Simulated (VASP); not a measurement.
A run of VASP 6.6.1 is set up as follows.

Contents of POSCAR:

```
W
1.0
    2.7565853101      0.0000000000      0.0000000000
   -1.3782926551      2.3872729063      0.0000000000
    0.0000000000      0.0000000000      4.9555014515
W
2
Direct
    0.3333333333      0.6666666667      0.2500000000
    0.6666666667      0.3333333333      0.7500000000
```

INCAR.step1

```
SYSTEM = W
PREC = Accurate
ENCUT = 520
ISMEAR = -1
SIGMA = 0.1
LREAL = .False.
LASPH = .True.
NELM = 100
NBANDS = 21
GGA = PE
ALGO = Normal
EDIFF = 1E-4
LWAVE = .True.
LCHARG = .False.
```

INCAR.step2

```
SYSTEM = W
PREC = Accurate
ENCUT = 520
EDIFF = 1E-6
ISMEAR = -1
SIGMA = 0.1
LREAL = .False.
LASPH = .True.
NELM = 100
ALGO = Normal
ISIF = 2
LWAVE = .False.
LCHARG = .False.
METAGGA = R2SCAN
LMIXTAU = .True.
NBANDS = 21
ISTART = 1
```

File KPOINTS:

```
Automatic mesh
0
Gamma
  21 21 11
  0 0 0
```

Potentials or basis: VASP PAW PBE potentials, release 64 (W_sv).

Run with:

```console
$ cat potpaw_PBE.64/W_sv/POTCAR > POTCAR
$ cp INCAR.step1 INCAR
$ mpirun -np 1 vasp_std > vasp.out
$ cp INCAR.step2 INCAR
$ mpirun -np 1 vasp_std > vasp.out
```

What does it give for the pressure?

1.1 GPa.

Predict the band gap on the k mesh.

zero (bands 14 and 15 overlap by 1.90 eV).

Stress tensor (GPa, compression positive):
```
1.25 0.00 0.00
0.00 1.25 0.00
0.00 0.00 0.88
```

Caveat: the PAW data sets were made with another functional, which shifts forces and pressure a little; spin-orbit coupling is left out, which moves the levels of the heavy elements.

Run time: the r2SCAN single point behind this (2 atoms in its input) needed 6.3 min (wall time) on one MPI rank of Intel Xeon Platinum 8488C (Sapphire Rapids). The host was shared, so the time is rough.
